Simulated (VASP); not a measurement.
# TiO2 (Pbcn) in VASP: vibrations by perturbation theory with LDA

Aim: the vibrations by perturbation theory of TiO2 with LDA.

Program: VASP 6.6.1. These are calculated values, not measurements. Logs are shortened: lines on timing, memory, paths and dates and some standing lists are left out, and cuts for length are marked.

## Step 1: The cell of the first run

The structure is orthorhombic, space group Pbcn (No. 60). Conventional cell: a = 4.499 Å, b = 5.440 Å, c = 4.841 Å, α = 90.00°, β = 90.00°, γ = 90.00°. Ti (site symmetry 2) has 6 O at 1.86 to 2.06 Å within 2.5 Å. Within 3.0 Å of O (site symmetry 1) lie 3 Ti at 1.86 to 2.06 Å and 12 O at 2.55 to 2.94 Å.

## Step 2: Vibrations by perturbation theory, LDA

INCAR reads:

```
SYSTEM = TiO2
PREC = Accurate ; ENCUT = 520
EDIFF = 1E-8 ; ISMEAR = 0
SIGMA = 0.01 ; LREAL = .FALSE.
LASPH = .TRUE. ; NELM = 100
ALGO = Normal ; ISIF = 2
LWAVE = .FALSE. ; LCHARG = .FALSE.
GGA = CA ; IBRION = 8
NSW = 1 ; LEPSILON = .TRUE.
KPAR = 8
```

KPOINTS reads:

```
regular mesh
0
G
  6 6 6
  0 0 0
```

POSCAR reads:

```
TiO2
1.0
    4.4986823927      0.0000000000      0.0000000000
    0.0000000000      5.4396887442      0.0000000000
    0.0000000000      0.0000000000      4.8410841598
Ti O
4 8
Direct
    0.0000000000      0.1740368938      0.2500000000
    0.5000000000      0.3259631062      0.7500000000
    0.0000000000      0.8259631062      0.7500000000
    0.5000000000      0.6740368938      0.2500000000
    0.2715781554      0.3823183996      0.4185787891
    0.2284218446      0.1176816004      0.9185787891
    0.7715781554      0.1176816004      0.5814212109
    0.7284218446      0.3823183996      0.0814212109
    0.7284218446      0.6176816004      0.5814212109
    0.7715781554      0.8823183996      0.0814212109
    0.2284218446      0.8823183996      0.4185787891
    0.2715781554      0.6176816004      0.9185787891
```

Potentials or basis: VASP PAW LDA potentials, release 64 (Ti_sv, O).

Run with:

```sh
$ cat potpaw_LDA.64/Ti_sv/POTCAR potpaw_LDA.64/O/POTCAR > POTCAR
$ mpirun -np 8 vasp_std > vasp.out
```

OUTCAR:

```text
SYSTEM = TiO2
   PREC = Accurate
   ENCUT = 520
   EDIFF = 1E-8
   ISMEAR = 0
   LREAL = .FALSE.
   LASPH = .TRUE.
   NELM = 100
   ISIF = 2
   GGA = CA
   IBRION = 8
   NSW = 1
   LEPSILON = .TRUE.

 ion  position               nearest neighbor table
   1  0.000  0.174  0.250-   5 1.86   8 1.86   7 1.93   6 1.93  10 2.06  11 2.06
   2  0.500  0.326  0.750-   6 1.86   7 1.86   5 1.93   8 1.93   9 2.06  12 2.06
   3  0.000  0.826  0.750-   9 1.86  12 1.86  11 1.93  10 1.93   6 2.06   7 2.06
   4  0.500  0.674  0.250-  10 1.86  11 1.86   9 1.93  12 1.93   5 2.06   8 2.06
   5  0.272  0.382  0.419-   1 1.86   2 1.93   4 2.06
   6  0.228  0.118  0.919-   2 1.86   1 1.93   3 2.06
   7  0.772  0.118  0.581-   2 1.86   1 1.93   3 2.06
   8  0.728  0.382  0.081-   1 1.86   2 1.93   4 2.06
   9  0.728  0.618  0.581-   3 1.86   4 1.93   2 2.06
  10  0.772  0.882  0.081-   4 1.86   3 1.93   1 2.06
  11  0.228  0.882  0.419-   4 1.86   3 1.93   1 2.06
  12  0.272  0.618  0.919-   3 1.86   4 1.93   2 2.06

  LATTYP: Found a simple orthorhombic cell.
 ALAT       =     4.4986823927
 B/A-ratio  =     1.0761115672
 C/A-ratio  =     1.2091737690

  Lattice vectors:
[... 1848 lines left out ...]
  4Z    -4.371909    0.000000   -4.609987   -1.611907    0.000000    7.389511    3.657477    0.000000   10.839265    1.816173    0.000000  -19.372581    0.981272    1.096924    0.753684    0.178689   -0.051959   -0.833272    0.178689    0.051959   -0.833272    0.981272   -1.096924    0.753684    0.680168   -1.969709    1.489157   -1.585047   -2.382254    1.467326   -1.585047    2.382254    1.467326    0.680168    1.969709    1.489157
  5X     2.290358    2.590037    1.581894    0.739567    0.231938    0.680206   -0.226048   -0.400847   -0.178965   -0.166813   -0.420016    0.982617  -12.905683   -5.055620   -5.088401   -0.823833   -0.036100    1.108084    2.974458   -0.445462   -1.535325    4.011765   -0.892988    1.318676    2.898914    1.598723    0.964395    1.946910    2.185114    0.012446   -0.470315    0.587324   -0.102842   -0.269280    0.057896    0.257216
  5Y     3.351402    3.476682    2.387065   -1.443566    2.432309   -1.989638    0.060823   -1.957595    0.051488   -1.353474    0.017089    1.110258   -5.058139  -12.691761   -0.778206   -0.036020    0.705965    0.714235    0.448195    0.776191   -1.245269    0.894047   -1.279433   -0.338580    1.600211    0.968225    1.131596    2.182946    2.448952   -0.751844   -0.589323    4.525304   -0.084971   -0.057101    0.578071   -0.206135
  5Z     1.463302    2.011919    1.449537    0.828515   -0.774440    1.494611   -0.218083    0.022542   -0.823785   -0.048644   -0.869601    0.750633   -5.090877   -0.777569  -12.730710   -1.105976   -0.716230    2.869534    1.540747   -1.244505   -1.202913    1.320666    0.339063    3.941234    0.965117    1.132164    0.195612   -0.012910    0.755286    1.125468    0.101249   -0.086994   -0.381830    0.256892    0.208364    3.312609
  6X     0.739567    0.231938   -0.680206    2.290358    2.590037   -1.581894   -0.166813   -0.420016   -0.982617   -0.226048   -0.400847    0.178965   -0.823833   -0.036100   -1.108084  -12.905683   -5.055620    5.088401    4.011765   -0.892988   -1.318676    2.974458   -0.445462    1.535325    1.946910    2.185114   -0.012446    2.898914    1.598723   -0.964395   -0.269280    0.057896   -0.257216   -0.470315    0.587324    0.102842
  6Y    -1.443566    2.432309    1.989638    3.351402    3.476682   -2.387065   -1.353474    0.017089   -1.110258    0.060823   -1.957595   -0.051488   -0.036020    0.705965   -0.714235   -5.058139  -12.691761    0.778206    0.894047   -1.279433    0.338580    0.448195    0.776191    1.245269    2.182946    2.448952    0.751844    1.600211    0.968225   -1.131596   -0.057101    0.578071    0.206135   -0.589323    4.525304    0.084971
[... 5 lines left out ...]
  8Y    -3.351402    3.476682   -2.387065    1.443566    2.432309    1.989638   -0.060823   -1.957595   -0.051488    1.353474    0.017089   -1.110258   -0.894047   -1.279433    0.338580   -0.448195    0.776191    1.245269    0.036020    0.705965   -0.714235    5.058139  -12.691761    0.778206    0.057101    0.578071    0.206135    0.589323    4.525304    0.084971   -2.182946    2.448952    0.751844   -1.600211    0.968225   -1.131596
  8Z     1.463302   -2.011919    1.449537    0.828515    0.774440    1.494611   -0.218083   -0.022542   -0.823785   -0.048644    0.869601    0.750633    1.320666   -0.339063    3.941234    1.540747    1.244505   -1.202913   -1.105976    0.716230    2.869534   -5.090877    0.777569  -12.730710    0.256892   -0.208364    3.312609    0.101249    0.086994   -0.381830   -0.012910   -0.755286    1.125468    0.965117   -1.132164    0.195612
  9X    -0.226048   -0.400847   -0.178965   -0.166813   -0.420016    0.982617    2.290358    2.590037    1.581894    0.739567    0.231938    0.680206    2.898914    1.598723    0.964395    1.946910    2.185114    0.012446   -0.470315    0.587324   -0.102842   -0.269280    0.057896    0.257216  -12.905683   -5.055620   -5.088401   -0.823833   -0.036100    1.108084    2.974458   -0.445462   -1.535325    4.011765   -0.892988    1.318676
  9Y     0.060823   -1.957595    0.051488   -1.353474    0.017089    1.110258    3.351402    3.476682    2.387065   -1.443566    2.432309   -1.989638    1.600211    0.968225    1.131596    2.182946    2.448952   -0.751844   -0.589323    4.525304   -0.084971   -0.057101    0.578071   -0.206135   -5.058139  -12.691761   -0.778206   -0.036020    0.705965    0.714235    0.448195    0.776191   -1.245269    0.894047   -1.279433   -0.338580
  9Z    -0.218083    0.022542   -0.823785   -0.048644   -0.869601    0.750633    1.463302    2.011919    1.449537    0.828515   -0.774440    1.494611    0.965117    1.132164    0.195612   -0.012910    0.755286    1.125468    0.101249   -0.086994   -0.381830    0.256892    0.208364    3.312609   -5.090877   -0.777569  -12.730710   -1.105976   -0.716230    2.869534    1.540747   -1.244505   -1.202913    1.320666    0.339063    3.941234
 10X    -0.166813   -0.420016   -0.982617   -0.226048   -0.400847    0.178965    0.739567    0.231938   -0.680206    2.290358    2.590037   -1.581894    1.946910    2.185114   -0.012446    2.898914    1.598723   -0.964395   -0.269280    0.057896   -0.257216   -0.470315    0.587324    0.102842   -0.823833   -0.036100   -1.108084  -12.905683   -5.055620    5.088401    4.011765   -0.892988   -1.318676    2.974458   -0.445462    1.535325
 10Y    -1.353474    0.017089   -1.110258    0.060823   -1.957595   -0.051488   -1.443566    2.432309    1.989638    3.351402    3.476682   -2.387065    2.182946    2.448952    0.751844    1.600211    0.968225   -1.131596   -0.057101    0.578071    0.206135   -0.589323    4.525304    0.084971   -0.036020    0.705965   -0.714235   -5.058139  -12.691761    0.778206    0.894047   -1.279433    0.338580    0.448195    0.776191    1.245269
 10Z     0.048644    0.869601    0.750633    0.218083   -0.022542   -0.823785   -0.828515    0.774440    1.494611   -1.463302   -2.011919    1.449537    0.012910   -0.755286    1.125468   -0.965117   -1.132164    0.195612   -0.256892   -0.208364    3.312609   -0.101249    0.086994   -0.381830    1.105976    0.716230    2.869534    5.090877    0.777569  -12.730710   -1.320666   -0.339063    3.941234   -1.540747    1.244505   -1.202913
 11X    -0.166813    0.420016   -0.982617   -0.226048    0.400847    0.178965    0.739567   -0.231938   -0.680206    2.290358   -2.590037   -1.581894   -0.470315   -0.587324    0.102842   -0.269280   -0.057896   -0.257216    2.898914   -1.598723   -0.964395    1.946910   -2.185114   -0.012446    2.974458    0.445462    1.535325    4.011765    0.892988   -1.318676  -12.905683    5.055620    5.088401   -0.823833    0.036100   -1.108084
 11Y     1.353474    0.017089    1.110258   -0.060823   -1.957595    0.051488    1.443566    2.432309   -1.989638   -3.351402    3.476682    2.387065    0.589323    4.525304   -0.084971    0.057101    0.578071   -0.206135   -1.600211    0.968225    1.131596   -2.182946    2.448952   -0.751844   -0.448195    0.776191   -1.245269   -0.894047   -1.279433   -0.338580    5.058139  -12.691761   -0.778206    0.036020    0.705965    0.714235
 11Z     0.048644   -0.869601    0.750633    0.218083    0.022542   -0.823785   -0.828515   -0.774440    1.494611   -1.463302    2.011919    1.449537   -0.101249   -0.086994   -0.381830   -0.256892    0.208364    3.312609   -0.965117    1.132164    0.195612    0.012910    0.755286    1.125468   -1.540747   -1.244505   -1.202913   -1.320666    0.339063    3.941234    5.090877   -0.777569  -12.730710    1.105976   -0.716230    2.869534
 12X    -0.226048    0.400847   -0.178965   -0.166813    0.420016    0.982617    2.290358   -2.590037    1.581894    0.739567   -0.231938    0.680206   -0.269280   -0.057896    0.257216   -0.470315   -0.587324   -0.102842    1.946910   -2.185114    0.012446    2.898914   -1.598723    0.964395    4.011765    0.892988    1.318676    2.974458    0.445462   -1.535325   -0.823833    0.036100    1.108084  -12.905683    5.055620   -5.088401
 12Y    -0.060823   -1.957595   -0.051488    1.353474    0.017089   -1.110258   -3.351402    3.476682   -2.387065    1.443566    2.432309    1.989638    0.057101    0.578071    0.206135    0.589323    4.525304    0.084971   -2.182946    2.448952    0.751844   -1.600211    0.968225   -1.131596   -0.894047   -1.279433    0.338580   -0.448195    0.776191    1.245269    0.036020    0.705965   -0.714235    5.058139  -12.691761    0.778206
 12Z    -0.218083   -0.022542   -0.823785   -0.048644    0.869601    0.750633    1.463302   -2.011919    1.449537    0.828515    0.774440    1.494611    0.256892   -0.208364    3.312609    0.101249    0.086994   -0.381830   -0.012910   -0.755286    1.125468    0.965117   -1.132164    0.195612    1.320666   -0.339063    3.941234    1.540747    1.244505   -1.202913   -1.105976    0.716230    2.869534   -5.090877    0.777569  -12.730710

 Eigenvectors and eigenvalues of the dynamical matrix
   1 f  =   24.964268 THz   156.855122 2PiTHz  832.718346 cm-1   103.243870 meV
   2 f  =   21.500734 THz   135.093099 2PiTHz  717.187302 cm-1    88.919853 meV
   3 f  =   19.342392 THz   121.531834 2PiTHz  645.192752 cm-1    79.993670 meV
   4 f  =   19.245582 THz   120.923560 2PiTHz  641.963526 cm-1    79.593297 meV
   5 f  =   17.886046 THz   112.381341 2PiTHz  596.614273 cm-1    73.970709 meV
   6 f  =   17.175761 THz   107.918489 2PiTHz  572.921716 cm-1    71.033208 meV
[... 25 lines left out ...]
  32 f  =    5.173856 THz    32.508297 2PiTHz  172.581264 cm-1    21.397340 meV
  33 f  =    4.757170 THz    29.890181 2PiTHz  158.682112 cm-1    19.674066 meV
  34 f/i=    0.003494 THz     0.021956 2PiTHz    0.116562 cm-1     0.014452 meV
  35 f/i=    0.006567 THz     0.041260 2PiTHz    0.219041 cm-1     0.027158 meV
  36 f/i=    0.007020 THz     0.044111 2PiTHz    0.234178 cm-1     0.029034 meV

 MACROSCOPIC STATIC DIELECTRIC TENSOR IONIC CONTRIBUTION
 ------------------------------------------------------
          55.515281    -0.000000     0.000000
           0.000000    23.260146    -0.000000
           0.000000    -0.000000    56.391868
 ------------------------------------------------------

 ELASTIC MODULI CONTR FROM IONIC RELAXATION (kBar)
 Direction    XX          YY          ZZ          XY          YZ          ZX
 --------------------------------------------------------------------------------
 XX        -568.5606    -79.3536   -176.4676      0.0000      0.0000      0.0000
 YY         -79.3536   -303.7742   -121.3002      0.0000      0.0000      0.0000
 ZZ        -176.4676   -121.3002   -745.8773      0.0000      0.0000      0.0000
 XY           0.0000      0.0000      0.0000   -957.3330     -0.0000      0.0000
 YZ           0.0000      0.0000      0.0000     -0.0000   -213.5378     -0.0000
 ZX           0.0000      0.0000      0.0000      0.0000     -0.0000   -912.4714
 --------------------------------------------------------------------------------

 PIEZOELECTRIC TENSOR IONIC CONTR  for field in x, y, z        (C/m^2)
          XX          YY          ZZ          XY          YZ          ZX
  --------------------------------------------------------------------------------
  x    -0.00000     0.00000    -0.00000    -0.00000     0.00000     0.00000
  y    -0.00000    -0.00000    -0.00000    -0.00000     0.00000    -0.00000
  z     0.00000    -0.00000     0.00000     0.00000    -0.00000    -0.00000
```

Wall time 26 min (8 MPI ranks of Intel Xeon 6975P-C (Granite Rapids), shared host); peak memory 1.6 GiB.

Results:

```
Electronic dielectric tensor (diagonal)                 : 8.15, 6.69, 7.71
Born charges (mean of the diagonal)                     : Ti +6.29; O -3.14 e
Highest phonon frequency at Γ, LO-TO splitting left out : 833 cm⁻¹
```

Phonon frequencies in cm⁻¹ (negative: imaginary):
```tsv
q point	frequencies
(0.000, 0.000, 0.000)	0 0 0 159 173 191 208 218 221 261 289 295 306 310 316 319 349 359 395 398 419 436 440 445 455 476 495 523 543 569 573 597 642 645 717 833
```

Electronic dielectric tensor:
```
8.15 0.00 0.00
0.00 6.69 0.00
0.00 0.00 7.71
```

Born effective charge tensors (e):
atom 1, Ti
```
6.77 0.00 0.35
0.00 5.50 0.00
0.13 0.00 6.60
```
atom 2, Ti
```
 6.77  0.00 -0.35
 0.00  5.50  0.00
-0.13  0.00  6.60
```
atom 3, Ti
```
6.77 0.00 0.35
0.00 5.50 0.00
0.13 0.00 6.60
```
atom 4, Ti
```
 6.77  0.00 -0.35
 0.00  5.50  0.00
-0.13  0.00  6.60
```
atom 5, O
```
-3.38 -1.51 -1.57
-1.27 -2.75 -0.07
-1.35  0.00 -3.30
```
atom 6, O
```
-3.38 -1.51  1.57
-1.27 -2.75  0.07
 1.35  0.00 -3.30
```
atom 7, O
```
-3.38  1.51  1.57
 1.27 -2.75 -0.07
 1.35  0.00 -3.30
```
atom 8, O
```
-3.38  1.51 -1.57
 1.27 -2.75  0.07
-1.35  0.00 -3.30
```
atom 9, O
```
-3.38 -1.51 -1.57
-1.27 -2.75 -0.07
-1.35  0.00 -3.30
```
atom 10, O
```
-3.38 -1.51  1.57
-1.27 -2.75  0.07
 1.35  0.00 -3.30
```
atom 11, O
```
-3.38  1.51  1.57
 1.27 -2.75 -0.07
 1.35  0.00 -3.30
```
atom 12, O
```
-3.38  1.51 -1.57
 1.27 -2.75  0.07
-1.35  0.00 -3.30
```

Caveat: the cell stands under pressure or tension, which shifts response properties.
